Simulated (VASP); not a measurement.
Crystal: LaFeAsO.

```xyz
8
Lattice="4.0353 0.0000 0.0000 0.0000 4.0353 0.0000 0.0000 0.0000 8.7409" Properties=species:S:1:pos:R:3 pbc="T T T"
La    0.0000    2.0177    7.5037
La    2.0177    0.0000    1.2372
As    0.0000    2.0177    3.0488
As    2.0177    0.0000    5.6921
Fe    2.0177    2.0177    4.3704
Fe    0.0000    0.0000    4.3704
O     2.0177    2.0177    0.0000
O     0.0000    0.0000    0.0000
```

Base run:

- Program: VASP 6.6.1
- Functional: PBEsol
- Potentials or basis: VASP PAW PBE potentials, release 64 (La, As, Fe, O)
- Cutoff: 520 eV
- k mesh: 7 × 7 × 3
- Occupations: fermi-dirac, width 0.05 eV
- Spin: no spin polarisation

Its results: band gap on the k mesh zero (bands 30 and 31 overlap by 0.35 eV); pressure -8.1 GPa; largest force 1.497 eV/Å.

**Question.** The run is repeated on the same cell with these changes: spin from no spin polarisation to collinear spin, ferrimagnetic start; further incar settings from ALGO = Normal; EDIFF = 1e-07; NBANDS = 40 to ALGO = Normal; EDIFF = 1e-06; NBANDS = 44. What comes out?

**Answer.** Band gap on the k mesh zero (filled and empty bands overlap); pressure -5.2 GPa; net moment 0.00 μB per cell; site moments La -0.00; As +0.00; Fe +1.85, -1.85; O -0.00, +0.00 μB; largest force 0.779 eV/Å.

Caveats: the cell stands under tension; the PAW data sets were made with another functional, which shifts forces and pressure a little; spin-orbit coupling is left out, which moves the levels of the heavy elements.

Run times: of two timed runs behind this (PBEsol single point; inputs of 8 atoms), the shorter needed 2.4 min of wall time and the longer 4.7 min, on one MPI rank of Intel Xeon 6975P-C (Granite Rapids). Launch command: `mpirun -np 1 vasp_std > vasp.out`. The hosts were shared, so the times are rough.
